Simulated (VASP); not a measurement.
BaLiF3: single point with LDA

BaLiF3:

```
Ba Li F
1.0
     3.78915    0.00000    0.00000
     0.00000    3.78915    0.00000
     0.00000    0.00000    3.98858
Ba Li F
1 1 3
Direct
  0.00000 0.00000 0.00000
  0.50000 0.50000 0.50000
  0.00000 0.50000 0.50000
  0.50000 0.50000 0.00000
  0.50000 0.00000 0.50000
```

This cell differs from its parent crystal: strain -0.0500 x Voigt [1, 1, 0, 0, 0, 0].

* Program: VASP 6.6.1
* Task: single point
* Functional: LDA
* Potentials or basis: VASP PAW LDA potentials, release 64 (Ba_sv, Li_sv, F_h)
* Cutoff: 1350 eV
* k mesh: 6 × 6 × 6
* Occupations: gaussian, width 0.05 eV
* Spin: no spin polarisation
* Dipole correction: no
* Further INCAR settings: ALGO = Normal; EDIFF = 1e-06; NBANDS = 25

* Pressure: 4.0 GPa
* Band gap on the k mesh: 6.28 eV (least direct gap 6.29 eV)

Stress tensor (GPa, compression positive):
```
 6.03  0.00  0.00
 0.00  6.03  0.00
 0.00  0.00 -0.03
```

Levels at points of the mesh, in eV from the valence-band top:
```tsv
k point	band 13	band 14	band 15	band 16	band 17	band 18	band 19	band 20	band 21	band 22
(0.00, 0.00, 0.00)	-1.11	-1.00	-0.03	-0.01	-0.01	6.28	6.86	8.84	10.10	10.10
(0.50, 0.00, 0.00)	-1.24	-0.86	-0.85	-0.85	-0.63	8.43	9.23	10.70	11.10	11.68
(0.50, 0.50, 0.00)	-1.72	-0.66	-0.66	-0.21	-0.07	9.33	10.03	11.09	11.09	13.50
(0.00, 0.00, 0.50)	-1.40	-0.98	-0.98	-0.47	-0.47	7.81	8.86	10.88	11.41	11.41
(0.50, 0.00, 0.50)	-1.53	-0.67	-0.62	-0.45	-0.41	9.26	9.34	11.50	11.64	13.13
(0.50, 0.50, 0.50)	-0.46	-0.38	-0.38	-0.20	-0.03	8.26	8.26	8.29	12.40	13.07
```

Run time: 97 s on 1 thread of Intel(R) Xeon(R) 6975P-C (Granite Rapids), with other jobs on the host, peak memory 0.41 GiB.

Caveat: the cell differs from its parent crystal (strain -0.0500 x Voigt [1, 1, 0, 0, 0, 0]); the stress differs along the axes, from -0 to 6 GPa; spin-orbit coupling is left out, which moves the levels of the heavy elements. A k mesh can miss the band edges.
